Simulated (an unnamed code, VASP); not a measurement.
One calculation of Li, two programs

```
Li
1.0
     3.05171    0.00000    0.00000
    -1.52585    2.64021   -0.01541
     0.00000   -0.02913    5.06983
Li
2
Direct
  0.34309 0.68617 0.25568
  0.65691 0.31383 0.74432
```

Alike in both runs: task single point; functional PBE; k mesh 14 × 14 × 8; occupations gaussian, width 0.1 eV; no spin polarisation.

```csv
,VASP,unnamed code
version,VASP 6.6.1,unnamed code
potentials or method,"VASP PAW PBE potentials, release 64 (Li_sv)","scalar-relativistic, plane waves, PAW"
plane-wave cutoff (eV),520,420
valence electrons in the cell,6,6
```

VASP gave:

* gap on the k mesh at the Fermi level (eV): none
* rms of the force components (eV/Å): 0.043

Q: Which values does the unnamed code return?

A: gap on the k mesh at the Fermi level (eV): none; rms of the force components (eV/Å): 0.042.

Atom by atom the forces differ by 0.000 eV/Å (rms over components). A gap of «none» marks a metal or a gap that the smearing closes. The functional is the same, so the differences come from potentials, cutoffs and numerics.

Noted on VASP's run: the cutoff is under 1.25 times that of the potentials, so the pressure is a little rough.

Cost of the runs:

- unnamed code: 19 s of wall time on 1 thread (processor not recorded), started by `dft run input.yaml --threads 1 --pin off --max-ram 1331MiB --backend cpu --events-out ev --progress --plain --runs-dir out`.

Each time is that of a single run on a shared host, so it is rough. A run may also have computed things that aren't shown. The unnamed code was a development build. These times show the scale of the cost.
